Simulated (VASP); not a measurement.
Here is a VASP 6.6.1 calculation.

Contents of INCAR:

```
SYSTEM = Ta2N
PREC     = Accurate       ! precision mode
ENCUT    = 520            ! plane-wave cutoff, eV
EDIFF    = 1E-6           ! SCF threshold, eV
ISMEAR   = 1              ! smearing method
SIGMA    = 0.1            ! smearing width, eV
LREAL    = .FALSE.        ! projectors in reciprocal space
LASPH    = .TRUE.         ! aspherical terms in the spheres
NELM     = 120            ! most SCF steps
ALGO     = Normal         ! electronic algorithm
ISIF     = 2              ! what is computed and relaxed
LWAVE    = .FALSE.        ! write WAVECAR
LCHARG   = .FALSE.        ! write CHGCAR
GGA      = CA             ! functional
NBANDS   = 20             ! bands
GGA_COMPAT= .FALSE.
```

File KPOINTS:

```
regular mesh
0
G
  8 8 5
  0 0 0
```

The input POSCAR:

```
Ta2N
1.0
    3.1128615060      0.0000000000      0.0000000000
   -1.5564307530      2.6958171426      0.0000000000
    0.0000000000      0.0000000000      4.8698410000
Ta N
2 1
Direct
    0.3333332539      0.6666665078      0.2514687851
    0.6666667990      0.3333334393      0.7485312149
    0.0000000000      0.0000000000      0.0000000000
```

Potentials or basis: VASP PAW LDA potentials, release 64 (Ta_pv, N).

Launch:

```sh
$ cat potpaw_LDA.64/Ta_pv/POTCAR potpaw_LDA.64/N/POTCAR > POTCAR
$ mpirun -np 1 vasp_std > vasp.out
```

Task: What does it give for the pressure?

Result: -12.5 GPa.

Task: What does it give for the largest force?

Result: 0.198 eV/Å.

Task: Predict the band gap on the k mesh.

Result: Zero (an odd number of electrons rules out a gap without spin polarisation).

Forces in eV/Å, atoms in the order of the input:
```
Ta   0.000  0.000 -0.198
Ta   0.000  0.000  0.198
N    0.000  0.000  0.000
```

Caveat: the cell stands under tension; spin-orbit coupling is left out, which moves the levels of the heavy elements.

Time and hardware: the LDA single point behind this (3 atoms in its input) took 25 s of wall time on one MPI rank of AMD EPYC 7R13 (Zen 3). The host was shared with other jobs.
